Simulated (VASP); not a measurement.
# Sr4AgRu (P6/mmm) in VASP: a series of runs, part 2 of 3

VASP 6.6.1.

### 4 Single point, PBE

This run uses another cell than the first one, of 30.11 Å³/atom.

Input file INCAR:

```
ALGO     = Fast           # electronic algorithm
EDIFF    = 1E-6           # SCF threshold, eV
ENCUT    = 520            # plane-wave cutoff, eV
GGA      = PE             # functional
ISIF     = 2              # what is computed and relaxed
ISMEAR   = 0              # smearing method
LASPH    = T              # aspherical terms in the spheres
LCHARG   = F              # write CHGCAR
LREAL    = F              # projectors in reciprocal space
LWAVE    = F              # write WAVECAR
NBANDS   = 42             # bands
NELM     = 100            # most SCF steps
PREC     = Accurate       # precision mode
SIGMA    = 0.1            # smearing width, eV
```

Input file KPOINTS:

```
k-points
0
Gamma
  6 6 4
```

Input file POSCAR:

```
Sr4AgRu
1.0
    5.4843937826      0.0000000000      0.0000000000
   -2.7421968913      4.7496243401      0.0000000000
    0.0000000000      0.0000000000      6.9345278721
Sr Ag Ru
4 1 1
Direct
    0.3333333333      0.6666666667      0.7617932742
    0.3333333333      0.6666666667      0.2382067258
    0.6666666667      0.3333333333      0.2382067258
    0.6666666667      0.3333333333      0.7617932742
    0.0000000000      0.0000000000      0.5000000000
    0.0000000000      0.0000000000      0.0000000000
```

Potentials or basis: VASP PAW PBE potentials, release 64 (Sr_sv, Ag, Ru_pv).

The run is started by

```sh
$ cat potpaw_PBE.64/Sr_sv/POTCAR potpaw_PBE.64/Ag/POTCAR potpaw_PBE.64/Ru_pv/POTCAR > POTCAR
$ mpirun -np 1 vasp_std > vasp.out
```

OUTCAR:

```text
EDIFF = 1E-6
   ENCUT = 520
   GGA = PE
   ISIF = 2
   ISMEAR = 0
   LASPH = T
   LREAL = F
   NELM = 100
   PREC = Accurate

 ion  position               nearest neighbor table
   1  0.333  0.667  0.762-   4 3.17   4 3.17   4 3.17   2 3.30   6 3.57   6 3.57   6 3.57   2 3.63
                             5 3.65   5 3.65   5 3.65   3 4.58   3 4.58   3 4.58   3 4.82   3 4.82
   2  0.333  0.667  0.238-   3 3.17   3 3.17   3 3.17   1 3.30   6 3.57   6 3.57   6 3.57   1 3.63
                             5 3.65   5 3.65   5 3.65   4 4.58   4 4.58   4 4.58   4 4.82   4 4.82
   3  0.667  0.333  0.238-   2 3.17   2 3.17   2 3.17   4 3.30   6 3.57   6 3.57   6 3.57   4 3.63
[... 1156 lines left out ...]
  Total        0.0837640      0.0837640      0.0298403      0.0000000     -0.0000000      0.0000000
  in kB        0.7429563      0.7429563      0.2646723      0.0000000     -0.0000000      0.0000000
  external PRESSURE =       0.5835283 kB  Pullay stress =       0.0000000 kB

 VOLUME and BASIS-vectors are now :
 -----------------------------------------------------------------------------
  energy-cutoff  :      520.00
  volume of cell :      180.64
      direct lattice vectors                 reciprocal lattice vectors
     5.484393783  0.000000000  0.000000000     0.182335558  0.105271483  0.000000000
    -2.742196891  4.749624340  0.000000000     0.000000000  0.210542967  0.000000000
     0.000000000  0.000000000  6.934527872     0.000000000  0.000000000  0.144205924

 POSITION                                       TOTAL-FORCE (eV/Angst)
 -----------------------------------------------------------------------------------
     -0.00000      3.16642      5.28268         0.000000     -0.000000      0.006919
     -0.00000      3.16642      1.65185         0.000000     -0.000000     -0.006919
      2.74220      1.58321      1.65185        -0.000000      0.000000     -0.006919
      2.74220      1.58321      5.28268        -0.000000      0.000000      0.006919
      0.00000      0.00000      3.46726        -0.000000      0.000000      0.000000
      0.00000      0.00000      0.00000        -0.000000      0.000000      0.000000
 -----------------------------------------------------------------------------------
    total drift:                               -0.000000      0.000000      0.000000

  FREE ENERGIE OF THE ION-ELECTRON SYSTEM (eV)
  ---------------------------------------------------
  free  energy   TOTEN  =       -15.1140721201 eV

  energy  without entropy=      -15.0719341166  energy(sigma->0) =      -15.09300312
```

OSZICAR:

```text
N       E                     dE             d eps       ncg     rms          rms(c)
DAV:   1     0.485061426906E+03    0.48506E+03   -0.32354E+04  1804   0.142E+03
DAV:   2     0.156077315299E+02   -0.46945E+03   -0.45399E+03  1990   0.365E+02
DAV:   3    -0.146212218097E+02   -0.30229E+02   -0.29580E+02  2704   0.716E+01
[... 12 lines left out ...]
RMM:  16    -0.151140612841E+02   -0.14672E-04   -0.16117E-04  2955   0.311E-02    0.100E-02
RMM:  17    -0.151140669881E+02   -0.57039E-05   -0.56725E-05  2622   0.184E-02    0.550E-03
RMM:  18    -0.151140700733E+02   -0.30852E-05   -0.29478E-05  2361   0.125E-02    0.360E-03
RMM:  19    -0.151140714918E+02   -0.14185E-05   -0.13480E-05  2109   0.865E-03    0.205E-03
RMM:  20    -0.151140721201E+02   -0.62830E-06   -0.78322E-06  1836   0.636E-03
   1 F= -.15114072E+02 E0= -.15093003E+02  d E =-.421380E-01
```

It took 2.2 min on 1 thread of Intel Xeon 6975P-C (Granite Rapids), shared host; peak memory 0.39 GiB.

Results:

```
Free energy            : -15.1141 eV
Pressure               : 0.1 GPa
Largest force          : 0.007 eV/Å
Band gap on the k mesh : zero (an odd number of electrons rules out a gap without spin polarisation)
```

Forces on the atoms (eV/Å):
```
Sr   0.000  0.000  0.007
Sr   0.000  0.000 -0.007
Sr   0.000  0.000 -0.007
Sr   0.000  0.000  0.007
Ag   0.000  0.000  0.000
Ru   0.000  0.000  0.000
```

### 5 Relaxation of cell and atoms, PBE

This run uses another cell than the first one, of 31.35 Å³/atom.

Input file INCAR:

```
SYSTEM = Sr4AgRu
ALGO = Fast ; EDIFF = 1E-6
EDIFFG = -0.04 ; ENCUT = 600
GGA = PE ; IBRION = 2
ISIF = 3 ; ISMEAR = 0
LASPH = .True. ; LCHARG = .False.
LREAL = .False. ; LWAVE = .False.
NELM = 60 ; NSW = 90
PREC = Accurate ; SIGMA = 0.1
```

Input file KPOINTS:

```
k-points
0
Gamma
  6 6 2
  0 0 0
```

Input file POSCAR:

```
Sr4AgRu
1.0
    4.9403683100      0.0000000000      0.0000000000
   -2.4701841500      4.2784844600      0.0000000000
    0.0000000000      0.0000000000      8.8986277400
Sr Ag Ru
4 1 1
Direct
    0.3333333300      0.6666666700      0.8104009200
    0.3333333300      0.6666666700      0.1895990800
    0.6666666700      0.3333333300      0.1895990800
    0.6666666700      0.3333333300      0.8104009200
    0.0000000000      0.0000000000      0.5000000000
    0.0000000000      0.0000000000      0.0000000000
```

Potentials or basis: VASP PAW PBE potentials, release 64 (Sr_sv, Ag, Ru_pv).

The run is started by

```sh
$ cat potpaw_PBE.64/Sr_sv/POTCAR potpaw_PBE.64/Ag/POTCAR potpaw_PBE.64/Ru_pv/POTCAR > POTCAR
$ mpirun -np 1 vasp_std > vasp.out
```

OUTCAR:

```text
SYSTEM = Sr4AgRu
   EDIFF = 1E-6
   EDIFFG = -0.04
   ENCUT = 600
   GGA = PE
   IBRION = 2
   ISIF = 3
   ISMEAR = 0
   LASPH = .True.
   LREAL = .False.
   NELM = 60
   NSW = 90
   PREC = Accurate

 ion  position               nearest neighbor table
   1  0.333  0.667  0.810-   4 2.85   4 2.85   4 2.85   6 3.31   6 3.31   6 3.31   2 3.37   5 3.97
                             5 3.97   5 3.97   3 4.42   3 4.42   3 4.42
   2  0.333  0.667  0.190-   3 2.85   3 2.85   3 2.85   6 3.31   6 3.31   6 3.31   1 3.37   5 3.97
                             5 3.97   5 3.97   4 4.42   4 4.42   4 4.42
   3  0.667  0.333  0.190-   2 2.85   2 2.85   2 2.85   6 3.31   6 3.31   6 3.31   4 3.37   5 3.97
                             5 3.97   5 3.97   1 4.42   1 4.42   1 4.42
   4  0.667  0.333  0.810-   1 2.85   1 2.85   1 2.85   6 3.31   6 3.31   6 3.31   3 3.37   5 3.97
                             5 3.97   5 3.97   2 4.42   2 4.42   2 4.42
   5  0.000  0.000  0.500-   1 3.97   2 3.97   3 3.97   4 3.97   1 3.97   2 3.97   3 3.97   4 3.97
                             3 3.97   4 3.97   1 3.97   2 3.97
   6  0.000  0.000  0.000-   1 3.31   2 3.31   3 3.31   4 3.31   1 3.31   2 3.31   3 3.31   4 3.31
                             3 3.31   4 3.31   1 3.31   2 3.31

  LATTYP: Found a hexagonal cell.
 ALAT       =     4.9403683100
 C/A-ratio  =     1.8012073557

  Lattice vectors:

 A1 = (   4.9403683100,   0.0000000000,   0.0000000000)
 A2 = (  -2.4701841500,   4.2784844600,   0.0000000000)
 A3 = (   0.0000000000,   0.0000000000,   8.8986277400)

Analysis of symmetry for initial positions (statically):
=====================================================================
 Subroutine PRICEL returns:
 Original cell was already a primitive cell.

 Routine SETGRP: Setting up the symmetry group for a
 hexagonal supercell.

 Subroutine GETGRP returns: Found 24 space group operations
 (whereof 24 operations were pure point group operations)
 out of a pool of 24 trial point group operations.

The static configuration has the point symmetry D_6h.

Analysis of symmetry for dynamics (positions and initial velocities):
=====================================================================
 Subroutine PRICEL returns:
 Original cell was already a primitive cell.

 Routine SETGRP: Setting up the symmetry group for a
 hexagonal supercell.

 Subroutine GETGRP returns: Found 24 space group operations
 (whereof 24 operations were pure point group operations)
 out of a pool of 24 trial point group operations.

The dynamic configuration has the point symmetry D_6h.

 Subroutine INISYM returns: Found 24 space group operations
 (whereof 24 operations are pure point group operations),
 and found     1 'primitive' translations

----------------------------------------------------------------------------------------

                                     Primitive cell

  volume of cell :     188.0929

  direct lattice vectors                    reciprocal lattice vectors
     4.940368310  0.000000000  0.000000000     0.202414058  0.116863811  0.000000000
    -2.470184150  4.278484460  0.000000000     0.000000000  0.233727622  0.000000000
     0.000000000  0.000000000  8.898627740     0.000000000  0.000000000  0.112376878

  length of vectors
     4.940368310  4.940368307  8.898627740     0.233727622  0.233727622  0.112376878

  position of ions in fractional coordinates (direct lattice)
     0.333333330  0.666666670  0.810400920
[... 61 lines left out ...]
   dimension x,y,z NGXF=    80 NGYF=   80 NGZF=  144
   ions per type =               4   1   1
   NGX,Y,Z   is equivalent  to a cutoff of  13.46, 13.46, 13.45 a.u.
   NGXF,Y,Z  is equivalent  to a cutoff of  26.92, 26.92, 26.90 a.u.
 SYSTEM =  Sr4AgRu
   PREC   = accura    normal or accurate (medium, high low for compatibility)
   ISTART =      0    job   : 0-new  1-cont  2-samecut
   ICHARG =      2    charge: 1-file 2-atom 10-const
   ISPIN  =      1    spin polarized calculation?
   LNONCOLLINEAR =      F non collinear calculations
   LSORBIT =      F    spin-orbit coupling
   LASPH  =      T    aspherical Exc in radial PAW
   ENCUT  =  600.0 eV  44.10 Ry    6.64 a.u.   9.87  9.87 17.77*2*pi/ulx,y,z
   NELM   =     60;   NELMIN=  2; NELMDL= -5     # of ELM steps
   EDIFF  = 0.1E-05   stopping-criterion for ELM
   LREAL  =      F    real-space projection
   EDIFFG = -.4E-01   stopping-criterion for IOM
   NSW    =     90    number of steps for IOM
   IBRION =      2    ionic relax: 0-MD 1-quasi-New 2-CG
   NFREE  =      1    steps in history (QN), initial steepest desc. (CG)
   ISIF   =      3    stress and relaxation
   ISYM   =      2    0-nonsym 1-usesym 2-fastsym
   POTIM  = 0.5000    time-step for ionic-motion
   TEBEG  =    0.0;   TEEND  =   0.0 temperature during run
   PSTRESS=    0.0 pullay stress
   NELECT =      65.0000    total number of electrons
   NUPDOWN=      -1.0000    fix difference up-down
   EMIN   =  10.00;   EMAX   =-10.00  energy-range for DOS
   EFERMI =   0.00;   METHOD = LEGACY
   ISMEAR =     0;   SIGMA  =   0.10  broadening in eV -4-tet -1-fermi 0-gaus
   EFERMI_NEDOS =   21; number of points for ismear=-14 and -15
   IALGO  =     68    algorithm
   IMIX   =      4    mixing-type and parameters
     AMIX     =   0.40;   BMIX     =  1.00
     AMIX_MAG =   1.60;   BMIX_MAG =  1.00
  volume/ion in A,a.u.               =      31.35       211.55
  Fermi-wavevector in a.u.,A,eV,Ry     =   1.148828  2.170971 17.957061  1.319807
  Thomas-Fermi vector in A             =   2.285501
   LORBIT       =      0    0 simple, 1 ext, 2 COOP (PROOUT), +10 PAW based schemes
   GGA     = PE    functional components
   LHFCALC =     F    Hartree Fock is set to
   AEXX    =    0.0000 exact exchange contribution
   IVDW    =     0    specifies the selected vdW correction
   LEPSILON=     F    determine dielectric tensor
   LRPA    =     F    only Hartree local field effects (RPA)
 conjugate gradient relaxation of ions
 non-spin polarized calculation
 RMM-DIIS sequential band-by-band and
 Gauss-broadening in eV      SIGMA  =   0.10
  energy-cutoff  :      600.00
  volume of cell :      188.09
 maximum number of plane-waves:      6312
 NGX is ok and might be reduce to    40

--------------------------------------- Ionic step        1  -------------------------------------------

 number of electron      65.0000000 magnetization

 Free energy of the ion-electron system (eV)
  ---------------------------------------------------
  ext. energy  EPLUGINS =         0.00000000
  ---------------------------------------------------
  free energy    TOTEN  =       -12.84921520 eV

  energy without entropy =      -12.83311738  energy(sigma->0) =      -12.84116629

------------------------ aborting loop because EDIFF is reached ----------------------------------------

  FORCE on cell =-STRESS in cart. coord.  units (eV):
  Direction    XX          YY          ZZ          XY          YZ          ZX
  --------------------------------------------------------------------------------------
  -------------------------------------------------------------------------------------
  Total        8.6419802      8.6419802     -4.9079759      0.0000000      0.0000000      0.0000000
  in kB       73.6124926     73.6124926    -41.8061982      0.0000001      0.0000000      0.0000000
  external PRESSURE =      35.1395957 kB  Pullay stress =       0.0000000 kB
[... 101 lines left out ...]
  FREE ENERGIE OF THE ION-ELECTRON SYSTEM (eV)
  ---------------------------------------------------
  free  energy   TOTEN  =       -13.8615353961 eV

  energy  without entropy=      -13.8159886378  energy(sigma->0) =      -13.83876202

[... ionic steps 4 to 11 ...]

--------------------------------------- Ionic step       12  -------------------------------------------

 number of electron      65.0000001 magnetization

 E-fermi :   3.7202     XC(G=0):  -9.3194

 val. band max:        3.7080747242   @ k =   0.1667   0.1667   0.0000
 cond. band min:       3.7380274527   @ k =   0.3333   0.1667   0.0000
 fundamental gap:      0.0299527285
 Fermi energy:         3.7202404391

 k-point     1 :       0.0000    0.0000    0.0000
  band No.  band energies     occupation
      1     -37.7880      2.00000
      2     -37.6574      2.00000
      3     -37.6574      2.00000
      4     -32.4564      2.00000
      5     -32.3925      2.00000
      6     -32.2340      2.00000
[... 656 lines left out ...]
--------------------------------------- Ionic step       14  -------------------------------------------

 number of electron      65.0000000 magnetization

 Free energy of the ion-electron system (eV)
  ---------------------------------------------------
  ext. energy  EPLUGINS =         0.00000000
  ---------------------------------------------------
  free energy    TOTEN  =       -14.99217321 eV

  energy without entropy =      -14.94522880  energy(sigma->0) =      -14.96870101

 E-fermi :   3.7938     XC(G=0):  -9.3553

 val. band max:        3.7762784853   @ k =   0.1667   0.1667   0.0000
 cond. band min:       3.7986534556   @ k =   0.3333   0.1667   0.0000
 fundamental gap:      0.0223749703
 Fermi energy:         3.7937580499

 k-point     1 :       0.0000    0.0000    0.0000
  band No.  band energies     occupation
      1     -37.7407      2.00000
      2     -37.6151      2.00000
      3     -37.6151      2.00000
      4     -32.3901      2.00000
      5     -32.3160      2.00000
      6     -32.1612      2.00000
[... 610 lines left out ...]
  FREE ENERGIE OF THE ION-ELECTRON SYSTEM (eV)
  ---------------------------------------------------
  free  energy   TOTEN  =       -14.9921732119 eV

  energy  without entropy=      -14.9452288010  energy(sigma->0) =      -14.96870101

 reached required accuracy - stopping structural energy minimisation
```

It took 24 min on 1 thread of Intel Xeon 6975P-C (Granite Rapids), shared host; peak memory 0.44 GiB.

Results:

```yaml
Free_energy: -14.9922 eV
Relaxed_volume: 30.68 Å³/atom
Relaxed_cell: a = 5.534 Å, b = 5.534 Å, c = 6.940 Å, α = 90.00°, β = 90.00°, γ = 120.00°
Space_group_after_relaxing_to_0.1_Å: P6/mmm (No. 191)
Energy_gained_by_relaxing: 357.2 meV/atom
Ionic_steps: 14
Pressure_after_relaxing: 0.0 GPa
Largest_force_after_relaxing: 0.009 eV/Å
Band_gap_on_the_k_mesh: zero (an odd number of electrons rules out a gap without spin polarisation)
```

Forces on the atoms (eV/Å):
```
Sr   0.000  0.000  0.009
Sr   0.000  0.000 -0.009
Sr   0.000  0.000 -0.009
Sr   0.000  0.000  0.009
Ag   0.000  0.000  0.000
Ru   0.000  0.000  0.000
```

Stress tensor (GPa, compression positive):
```
-0.07  0.00  0.00
 0.00 -0.07  0.00
 0.00  0.00  0.04
```

Step by step:
```tsv
step	energy change (eV)	largest force (eV/Å)	pressure (GPa)	volume (Å³)
1	0.0000	0.4514	3.51	188.09
2	-0.8888	0.7100	0.14	206.65
3	-1.0123	0.8265	-0.78	214.79
4	-1.0264	0.8690	-1.10	217.90
5	-1.2574	0.8355	-1.16	212.39
6	-1.8864	0.6291	-0.97	195.78
7	-1.2783	1.1049	3.89	162.16
8	-2.0022	0.6788	-0.12	186.97
9	-2.0502	0.0983	1.48	174.60
10	-2.0900	0.3877	0.72	179.50
11	-2.0899	0.3348	0.87	178.43
12	-2.1140	0.3086	-0.29	185.86
13	-2.1389	0.0632	0.16	182.66
14	-2.1430	0.0093	-0.04	184.10
```

Final structure:
```
Sr Ag Ru
1.0
     5.53440    0.00000    0.00000
    -2.76720    4.79293    0.00000
     0.00000    0.00000    6.94030
Sr Ag Ru
4 1 1
Direct
  0.33333 0.66667 0.76209
  0.33333 0.66667 0.23791
  0.66667 0.33333 0.23791
  0.66667 0.33333 0.76209
  0.00000 0.00000 0.50000
  0.00000 0.00000 0.00000
```

Caveat: a cell axis changed by over 15 % at a fixed basis, so the end point is rough.

(Continued in part 3 of 3.)

The gap in the log of VASP goes by the Fermi energy; the results here count the filled bands.